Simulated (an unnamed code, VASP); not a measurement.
## One calculation of Y2SiF2, two programs

```
Y Si F
1.0
     4.08674    0.00000    0.00000
    -2.04337    3.53922    0.00000
     0.00000    0.00000    6.96519
Y Si F
2 1 2
Direct
  0.33333 0.66667 0.67611
  0.66667 0.33333 0.32389
  0.00000 0.00000 0.50000
  0.33333 0.66667 0.01513
  0.66667 0.33333 0.98487
```

Alike in both runs: task relaxation of cell and atoms; functional PBE; k mesh 6 × 6 × 4; occupations gaussian, width 0.1 eV; no spin polarisation.

|  | VASP | unnamed code |
| --- | --- | --- |
| version | VASP 6.6.1 | unnamed code |
| potentials or method | VASP PAW PBE potentials, release 64 (Y_sv, Si, F) | scalar-relativistic, plane waves, PAW |
| plane-wave cutoff (eV) | 600 | 420 |
| valence electrons in the cell | 40 | 40 |

VASP gave:

| Quantity | Value |
| --- | --- |
| gap on the k mesh at the Fermi level, each at its own relaxed structure (eV) | 0.12 |
| relaxed volume (Å³/atom) | 18.85 |
| relaxed length of the cell vector where the two differ most in proportion (Å) | 4.058 |

**Question.** Estimate the unnamed code's values.

**Answer.** gap on the k mesh at the Fermi level, each at its own relaxed structure (eV): 0.15; relaxed volume (Å³/atom): 18.97; relaxed length of the cell vector where the two differ most in proportion (Å): 4.074.

Cost of the runs:

|  | VASP | unnamed code |
| --- | --- | --- |
| wall time | not given | 57 s |
| run on | 1 core | 1 thread |
| processor | Intel Xeon 6975P-C (Granite Rapids) | Arm Neoverse N1 |
| launch command | `mpirun -np 1 vasp_std > vasp.out` | `dft run input.yaml --threads 1 --pin off --max-ram 2560MiB --backend cpu --events-out ev --progress --plain --runs-dir out` |

Each run was timed once on a shared host, so it is rough. The unnamed code's time covers its whole relaxation, of 9 steps. The unnamed code was a development build. These times show the scale of the cost.
